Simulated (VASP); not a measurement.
BeGa3:

```xyz
4
Lattice="3.8917 0.0000 0.0000 0.0000 3.8917 0.0000 0.0000 0.0000 3.8917" Properties=species:S:1:pos:R:3 pbc="T T T"
Be    0.0000    0.0000    0.0000
Ga    0.0000    1.9458    1.9458
Ga    1.9458    0.0000    1.9458
Ga    1.9458    1.9458    0.0000
```

```yaml
Program: VASP 6.6.1
Task: relaxation of cell and atoms
Functional: PBE
Potentials_or_basis: VASP PAW PBE potentials, release 64 (Be, Ga_d)
Cutoff: 600 eV
k_mesh: 4 × 4 × 4
Occupations: gaussian, width 0.1 eV
Spin: no spin polarisation
```

At the start: pressure 6.5 GPa; volume 14.74 Å³/atom.

Q: Where does the relaxation end?

A: Over 3 steps the energy falls by 28.9 meV/atom and the volume is 16.36 Å³/atom (+11.0 %); space group Pm-3m (No. 221, to 0.1 Å) before and after.

Step by step:
```tsv
step	energy change (eV)	largest force (eV/Å)	pressure (GPa)	volume (Å³)
1	0.0000	0.0000	6.52	58.94
2	-0.1132	0.0000	0.87	64.20
3	-0.1158	0.0000	-0.12	65.42
```

Final structure:
```
CELL_PARAMETERS angstrom
4.02946 0.00000 0.00000
0.00000 4.02946 0.00000
0.00000 0.00000 4.02946
ATOMIC_POSITIONS crystal
Be 0.00000 0.00000 0.00000
Ga 0.00000 0.50000 0.50000
Ga 0.50000 0.00000 0.50000
Ga 0.50000 0.50000 0.00000
```

Caveat: the k points lie up to 0.39 Å⁻¹ apart in the final cell, too coarse for converged energies and pressures of a metal.

The PBE cell relaxation behind this (4 atoms in its input) took 17 s of wall time on one MPI rank of Intel Xeon 6975P-C (Granite Rapids). Launch command: `mpirun -np 1 vasp_std > vasp.out`. The host was shared, so the time is rough.
